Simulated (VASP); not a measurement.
# CdAg (R-3m) in VASP: a series of runs

CdAg is run at these levels: LDA; tasks: single point, relaxation of cell and atoms.

Everything below comes from runs of VASP 6.6.1. Logs are shortened: lines on timing, memory, paths and dates and some standing lists are left out, and cuts for length are marked.

## Step 1: The cell of the first run

The structure is trigonal, space group R-3m (No. 166). Conventional cell: a = 2.946 Å, b = 2.946 Å, c = 13.954 Å, α = 90.00°, β = 90.00°, γ = 120.00°. Within 3.8 Å of Cd (site symmetry -3m) lie 6 Ag at 2.88 Å and 6 Cd at 2.95 Å. Within 3.8 Å of Ag (site symmetry -3m) lie 6 Cd at 2.88 Å and 6 Ag at 2.95 Å.

## Step 2: Single point, LDA

INCAR reads:

```
ALGO = Normal ; EDIFF = 1E-6
ENCUT = 500 ; GGA_COMPAT = F
ISIF = 2 ; ISMEAR = 0
LASPH = T ; LCHARG = F
LREAL = F ; LWAVE = F
NBANDS = 18 ; NELM = 120
PREC = Accurate ; SIGMA = 0.05
```

KPOINTS reads:

```
k-points
0
Gamma
  7 7 7
```

POSCAR reads:

```
CdAg
1.0
    1.4728969180      0.8503774321      4.6513027031
   -1.4728969180      0.8503774321      4.6513027031
    0.0000000000     -1.7007548642      4.6513027031
Cd Ag
1 1
Direct
    0.5000000000      0.5000000000      0.5000000000
    0.0000000000      0.0000000000      0.0000000000
```

Potentials or basis: VASP PAW LDA potentials, release 64 (Cd, Ag).

On the command line:

```sh
> cat potpaw_LDA.64/Cd/POTCAR potpaw_LDA.64/Ag/POTCAR > POTCAR
> mpirun -np 1 vasp_std > vasp.out
```

OUTCAR:

```text
EDIFF = 1E-6
   ENCUT = 500
   ISIF = 2
   ISMEAR = 0
   LASPH = T
   LREAL = F
   NELM = 120
   PREC = Accurate

 ion  position               nearest neighbor table
   1  0.500  0.500  0.500-   2 2.88   2 2.88   2 2.88   2 2.88   2 2.88   2 2.88
   2  0.000  0.000  0.000-   1 2.88   1 2.88   1 2.88   1 2.88   1 2.88   1 2.88

  LATTYP: Found a trigonal (rhomboedric) cell.
 ALAT       =     4.9524927000
 COS(alpha) =     0.8231003334

  Lattice vectors:

 A1 = (   1.4728969180,   0.8503774321,   4.6513027031)
 A2 = (  -1.4728969180,   0.8503774321,   4.6513027031)
 A3 = (   0.0000000000,  -1.7007548642,   4.6513027031)

Analysis of symmetry for initial positions (statically):
=====================================================================
 Subroutine PRICEL returns:
 Original cell was already a primitive cell.

 Routine SETGRP: Setting up the symmetry group for a
 trigonal (rhombohedral) supercell.

 Subroutine GETGRP returns: Found 12 space group operations
 (whereof 12 operations were pure point group operations)
 out of a pool of 12 trial point group operations.

The static configuration has the point symmetry D_3d.

Analysis of symmetry for dynamics (positions and initial velocities):
=====================================================================
 Subroutine PRICEL returns:
 Original cell was already a primitive cell.

 Routine SETGRP: Setting up the symmetry group for a
 trigonal (rhombohedral) supercell.

 Subroutine GETGRP returns: Found 12 space group operations
 (whereof 12 operations were pure point group operations)
 out of a pool of 12 trial point group operations.

The dynamic configuration has the point symmetry D_3d.

 Subroutine INISYM returns: Found 12 space group operations
 (whereof 12 operations are pure point group operations),
 and found     1 'primitive' translations

----------------------------------------------------------------------------------------

                                     Primitive cell

  volume of cell :      34.9551

  direct lattice vectors                    reciprocal lattice vectors
     1.472896918  0.850377432  4.651302703     0.339467069  0.195991404  0.071664511
    -1.472896918  0.850377432  4.651302703    -0.339467069  0.195991404  0.071664511
     0.000000000 -1.700754864  4.651302703     0.000000000 -0.391982808  0.071664511

  length of vectors
     4.952492700  4.952492700  4.952492700     0.398480017  0.398480017  0.398480017

  position of ions in fractional coordinates (direct lattice)
     0.500000000  0.500000000  0.500000000
     0.000000000  0.000000000  0.000000000

  ion indices of the primitive-cell ions
   primitive index   ion index
                 1           1
                 2           2

----------------------------------------------------------------------------------------

 KPOINTS: k-points

Automatic generation of k-mesh.
 Grid dimensions read from file:
 generate k-points for:    7    7    7

 Generating k-lattice:

  Cartesian coordinates                     Fractional coordinates (reciprocal lattice)
     0.048495296  0.027998772  0.010237787     0.142857143  0.000000000  0.000000000
    -0.048495296  0.027998772  0.010237787     0.000000000  0.142857143  0.000000000
     0.000000000 -0.055997544  0.010237787     0.000000000  0.000000000  0.142857143

  Length of vectors
     0.056925717  0.056925717  0.056925717

  Shift w.r.t. Gamma in fractional coordinates (k-lattice)
     0.000000000  0.000000000  0.000000000

 Subroutine IBZKPT returns following result:
 ===========================================

 Found     44 irreducible k-points:

 Following reciprocal coordinates:
            Coordinates               Weight
  0.000000  0.000000  0.000000      1.000000
  0.142857 -0.000000  0.000000      6.000000
  0.285714 -0.000000  0.000000      6.000000
  0.428571  0.000000  0.000000      6.000000
  0.142857  0.142857  0.000000      6.000000
  0.285714  0.142857  0.000000     12.000000
[... 16 lines left out ...]
  0.285714  0.285714  0.142857      6.000000
  0.428571  0.285714  0.142857     12.000000
 [... further k-points ...]
   k-points           NKPTS =     44   k-points in BZ     NKDIM =     44   number of bands    NBANDS=     18
   number of dos      NEDOS =    301   number of ions     NIONS =      2
   total plane-waves  NPLWV =  46656
   dimension x,y,z NGX =    36 NGY =   36 NGZ =   36
   dimension x,y,z NGXF=    72 NGYF=   72 NGZF=   72
   ions per type =               1   1
   NGX,Y,Z   is equivalent  to a cutoff of  12.08, 12.08, 12.08 a.u.
   NGXF,Y,Z  is equivalent  to a cutoff of  24.17, 24.17, 24.17 a.u.
 SYSTEM =  unknown system
   PREC   = accura    normal or accurate (medium, high low for compatibility)
   ISTART =      0    job   : 0-new  1-cont  2-samecut
   ICHARG =      2    charge: 1-file 2-atom 10-const
   ISPIN  =      1    spin polarized calculation?
   LNONCOLLINEAR =      F non collinear calculations
   LSORBIT =      F    spin-orbit coupling
   LASPH  =      T    aspherical Exc in radial PAW
   ENCUT  =  500.0 eV  36.75 Ry    6.06 a.u.   9.03  9.03  9.03*2*pi/ulx,y,z
   NELM   =    120;   NELMIN=  2; NELMDL= -5     # of ELM steps
   EDIFF  = 0.1E-05   stopping-criterion for ELM
   LREAL  =      F    real-space projection
   EDIFFG = 0.1E-04   stopping-criterion for IOM
   NSW    =      0    number of steps for IOM
   IBRION =     -1    ionic relax: 0-MD 1-quasi-New 2-CG
   NFREE  =      0    steps in history (QN), initial steepest desc. (CG)
   ISIF   =      2    stress and relaxation
   ISYM   =      2    0-nonsym 1-usesym 2-fastsym
   POTIM  = 0.5000    time-step for ionic-motion
   TEBEG  =    0.0;   TEEND  =   0.0 temperature during run
   PSTRESS=    0.0 pullay stress
   NELECT =      23.0000    total number of electrons
   NUPDOWN=      -1.0000    fix difference up-down
   EMIN   =  10.00;   EMAX   =-10.00  energy-range for DOS
   EFERMI =   0.00;   METHOD = LEGACY
   ISMEAR =     0;   SIGMA  =   0.05  broadening in eV -4-tet -1-fermi 0-gaus
   EFERMI_NEDOS =   21; number of points for ismear=-14 and -15
   IALGO  =     38    algorithm
   IMIX   =      4    mixing-type and parameters
     AMIX     =   0.40;   BMIX     =  1.00
     AMIX_MAG =   1.60;   BMIX_MAG =  1.00
  volume/ion in A,a.u.               =      17.48       117.94
  Fermi-wavevector in a.u.,A,eV,Ry     =   1.423904  2.690789 27.585859  2.027503
  Thomas-Fermi vector in A             =   2.544452
   LORBIT       =      0    0 simple, 1 ext, 2 COOP (PROOUT), +10 PAW based schemes
   GGA     = CA    functional components
   LHFCALC =     F    Hartree Fock is set to
   AEXX    =    0.0000 exact exchange contribution
   IVDW    =     0    specifies the selected vdW correction
   LEPSILON=     F    determine dielectric tensor
   LRPA    =     F    only Hartree local field effects (RPA)
 non-spin polarized calculation
 Gauss-broadening in eV      SIGMA  =   0.05
  energy-cutoff  :      500.00
  volume of cell :       34.96
 maximum number of plane-waves:       917
   NGX = 17   NGY = 17   NGZ = 17

 number of electron      23.0000001 magnetization

 Free energy of the ion-electron system (eV)
  ---------------------------------------------------
  ext. energy  EPLUGINS =         0.00000000
  ---------------------------------------------------
  free energy    TOTEN  =        -5.39937211 eV

  energy without entropy =       -5.39840538  energy(sigma->0) =       -5.39888874

 E-fermi :   5.9354     XC(G=0): -12.4991

 val. band max:        5.9151286540   @ k =  -0.2857   0.4286   0.1429
 cond. band min:       6.0264115652   @ k =  -0.2857   0.2857   0.1429
 fundamental gap:      0.1112829112
 Fermi energy:         5.9354208731

 k-point     1 :       0.0000    0.0000    0.0000
  band No.  band energies     occupation
      1      -3.7671      2.00000
      2      -3.1393      2.00000
      3      -3.1393      2.00000
      4      -3.0289      2.00000
      5      -2.4891      2.00000
      6      -2.4891      2.00000
[... 10 lines left out ...]
     17      21.3972      0.00000
     18      24.1438      0.00000

 k-point     2 :       0.1429   -0.0000    0.0000
  band No.  band energies     occupation
      1      -3.5497      2.00000
      2      -3.2059      2.00000
      3      -2.9423      2.00000
      4      -2.6896      2.00000
      5      -2.5461      2.00000
      6      -2.5095      2.00000
[... 10 lines left out ...]
     17      20.5901      0.00000
     18      21.9967      0.00000

 k-point     3 :       0.2857   -0.0000    0.0000
  band No.  band energies     occupation
      1      -3.6410      2.00000
      2      -3.0704      2.00000
      3      -2.9382      2.00000
      4      -2.5728      2.00000
      5      -2.4525      2.00000
      6      -1.0615      2.00000
[... 10 lines left out ...]
     17      20.2141      0.00000
     18      20.2539      0.00000

 k-point     4 :       0.4286    0.0000    0.0000
  band No.  band energies     occupation
      1      -3.8455      2.00000
      2      -3.3377      2.00000
      3      -2.6451      2.00000
      4      -2.6031      2.00000
      5      -2.0418      2.00000
      6      -0.0674      2.00000
[... 10 lines left out ...]
     17      17.8088      0.00000
     18      18.4390      0.00000

 k-point     5 :       0.1429    0.1429    0.0000
  band No.  band energies     occupation
      1      -3.5541      2.00000
      2      -3.2121      2.00000
      3      -2.9411      2.00000
      4      -2.7239      2.00000
      5      -2.5220      2.00000
      6      -2.4387      2.00000
[... 10 lines left out ...]
     17      20.5547      0.00000
     18      22.2354      0.00000

 k-point     6 :       0.2857    0.1429    0.0000
  band No.  band energies     occupation
      1      -3.3400      2.00000
      2      -3.2739      2.00000
      3      -2.9842      2.00000
      4      -2.7039      2.00000
      5      -2.5769      2.00000
      6      -1.3256      2.00000
[... 10 lines left out ...]
     17      19.3185      0.00000
     18      23.2173      0.00000

 k-point     7 :       0.4286    0.1429    0.0000
  band No.  band energies     occupation
      1      -3.5434      2.00000
      2      -3.2430      2.00000
      3      -2.8605      2.00000
      4      -2.7197      2.00000
      5      -2.4011      2.00000
      6       0.1825      2.00000
[... 10 lines left out ...]
     17      15.8256      0.00000
     18      19.3271      0.00000

 k-point     8 :      -0.4286    0.1429    0.0000
  band No.  band energies     occupation
      1      -3.6498      2.00000
      2      -3.3346      2.00000
      3      -2.7883      2.00000
      4      -2.6465      2.00000
      5      -2.2805      2.00000
      6       0.2314      2.00000
[... 10 lines left out ...]
     17      15.3891      0.00000
     18      17.1371      0.00000
[... 229 lines left out ...]
     17      20.1214      0.00000
     18      20.2207      0.00000

 k-point    20 :      -0.4286    0.1429    0.1429
  band No.  band energies     occupation
      1      -3.8522      2.00000
      2      -3.3900      2.00000
      3      -2.6671      2.00000
      4      -2.6096      2.00000
      5      -2.0402      2.00000
      6      -0.0115      2.00000
[... 10 lines left out ...]
     17      16.4908      0.00000
     18      19.2064      0.00000

 k-point    21 :      -0.2857    0.1429    0.1429
  band No.  band energies     occupation
      1      -3.8668      2.00000
      2      -3.3828      2.00000
      3      -2.7169      2.00000
      4      -2.6357      2.00000
      5      -2.0430      2.00000
      6      -0.0053      2.00000
[... 10 lines left out ...]
     17      19.6568      0.00000
     18      19.6952      0.00000

 k-point    22 :      -0.1429    0.1429    0.1429
  band No.  band energies     occupation
      1      -3.6640      2.00000
      2      -3.1070      2.00000
      3      -2.9715      2.00000
      4      -2.6121      2.00000
      5      -2.4481      2.00000
      6      -1.0392      2.00000
[... 10 lines left out ...]
     17      20.3258      0.00000
     18      21.5983      0.00000

 k-point    23 :       0.2857    0.2857    0.1429
  band No.  band energies     occupation
      1      -3.5441      2.00000
      2      -3.1983      2.00000
      3      -2.9305      2.00000
      4      -2.7450      2.00000
      5      -2.5114      2.00000
      6      -2.0416      2.00000
[... 10 lines left out ...]
     17      20.7578      0.00000
     18      21.6686      0.00000

 k-point    24 :       0.4286    0.2857    0.1429
  band No.  band energies     occupation
      1      -3.3477      2.00000
      2      -3.2695      2.00000
      3      -3.0441      2.00000
      4      -2.6401      2.00000
      5      -2.5836      2.00000
      6      -0.9704      2.00000
[... 10 lines left out ...]
     17      20.5522      0.00000
     18      21.5002      0.00000

 [... further k-points ...]

------------------------ aborting loop because EDIFF is reached ----------------------------------------

  FORCE on cell =-STRESS in cart. coord.  units (eV):
  Direction    XX          YY          ZZ          XY          YZ          ZX
  --------------------------------------------------------------------------------------
  -------------------------------------------------------------------------------------
  Total        0.1510620      0.1510620      0.2008872      0.0000000     -0.0000000      0.0000000
  in kB        6.9239803      6.9239803      9.2077377      0.0000000     -0.0000000      0.0000000
  external PRESSURE =       7.6852327 kB  Pullay stress =       0.0000000 kB

 VOLUME and BASIS-vectors are now :
 -----------------------------------------------------------------------------
  energy-cutoff  :      500.00
  volume of cell :       34.96
      direct lattice vectors                 reciprocal lattice vectors
     1.472896918  0.850377432  4.651302703     0.339467069  0.195991404  0.071664511
    -1.472896918  0.850377432  4.651302703    -0.339467069  0.195991404  0.071664511
     0.000000000 -1.700754864  4.651302703     0.000000000 -0.391982808  0.071664511

 POSITION                                       TOTAL-FORCE (eV/Angst)
 -----------------------------------------------------------------------------------
      0.00000      0.00000      6.97695        -0.000000     -0.000000      0.000000
      0.00000      0.00000      0.00000         0.000000      0.000000     -0.000000
 -----------------------------------------------------------------------------------
    total drift:                                0.000000     -0.000000      0.000000

  FREE ENERGIE OF THE ION-ELECTRON SYSTEM (eV)
  ---------------------------------------------------
  free  energy   TOTEN  =        -5.3993721090 eV

  energy  without entropy=       -5.3984053772  energy(sigma->0) =       -5.39888874
```

Run time: 32 s. Hardware: 1 thread of AMD EPYC 7R13 (Zen 3), shared host; peak memory 0.15 GiB.

What came out:

* Free energy: -5.3994 eV
* Pressure: 0.8 GPa
* Band gap on the k mesh: zero (an odd number of electrons rules out a gap without spin polarisation)

Stress tensor (GPa, compression positive):
```
0.69 0.00 0.00
0.00 0.69 0.00
0.00 0.00 0.92
```

## Step 3: Relaxation of cell and atoms, LDA

This run uses another cell than the first one, of 18.91 Å³/atom.

INCAR reads:

```
PREC = Accurate
ENCUT = 500
EDIFF = 1E-7
ISMEAR = 0
SIGMA = 0.05
LREAL = False
LASPH = True
NELM = 120
ALGO = Normal
ISIF = 3
LWAVE = False
LCHARG = False
IBRION = 2
NSW = 80
EDIFFG = -0.01
GGA_COMPAT = False
NELMIN = 4
```

KPOINTS reads:

```
Automatic mesh
0
Gamma
  7 7 7
```

POSCAR reads:

```
CdAg
1.0
    1.5107047250      0.8722057796      4.7833891733
   -1.5107047250      0.8722057796      4.7833891733
    0.0000000000     -1.7444115593      4.7833891733
Cd Ag
1 1
Direct
    0.5000000000      0.5000000000      0.5000000000
    0.0000000000      0.0000000000      0.0000000000
```

Potentials or basis: VASP PAW LDA potentials, release 64 (Cd, Ag).

On the command line:

```sh
> cat potpaw_LDA.64/Cd/POTCAR potpaw_LDA.64/Ag/POTCAR > POTCAR
> mpirun -np 1 vasp_std > vasp.out
```

It took 98 s on 1 thread of AMD EPYC 7R13 (Zen 3), shared host; peak memory 0.19 GiB.

It converged, with:

```yaml
Free_energy: -5.4005 eV
Relaxed_volume: 17.60 Å³/atom
Relaxed_cell: a = 4.964 Å, b = 4.964 Å, c = 4.964 Å, α = 34.60°, β = 34.60°, γ = 34.60°
Space_group_after_relaxing_to_0.1_Å: R-3m (No. 166)
Energy_gained_by_relaxing: 28.6 meV/atom
Ionic_steps: 3
Pressure_after_relaxing: 0.0 GPa
Band_gap_on_the_k_mesh: zero (an odd number of electrons rules out a gap without spin polarisation)
```

Stress tensor (GPa, compression positive):
```
-0.05  0.00  0.00
 0.00 -0.05  0.00
 0.00  0.00  0.08
```

The path:
| step | energy change (eV) | largest force (eV/Å) | pressure (GPa) | volume (Å³) |
| --- | --- | --- | --- | --- |
| 1 | 0.0000 | 0.0000 | -6.42 | 37.82 |
| 2 | -0.0374 | 0.0000 | 4.81 | 33.82 |
| 3 | -0.0571 | 0.0000 | -0.01 | 35.19 |

Final structure:
```cif
data_structure
_symmetry_space_group_name_H-M 'P 1'
_symmetry_Int_Tables_number 1
_cell_length_a 4.9645
_cell_length_b 4.9645
_cell_length_c 4.9645
_cell_angle_alpha 34.596
_cell_angle_beta 34.596
_cell_angle_gamma 34.596
_cell_volume 35.19
loop_
_atom_site_label
_atom_site_type_symbol
_atom_site_fract_x
_atom_site_fract_y
_atom_site_fract_z
_atom_site_occupancy
Cd1 Cd 0.50000 0.50000 0.50000 1
Ag1 Ag 0.00000 0.00000 0.00000 1
```

Levels at points of the mesh, in eV from the Fermi level:
| k point | band 10 | band 11 | band 12 | band 13 | band 14 | band 15 |
| --- | --- | --- | --- | --- | --- | --- |
| (0.00, 0.00, 0.00) | -3.82 | -3.82 | -1.41 | 2.00 | 14.33 | 15.44 |

The gap in the log of VASP goes by the Fermi energy; the results here count the filled bands.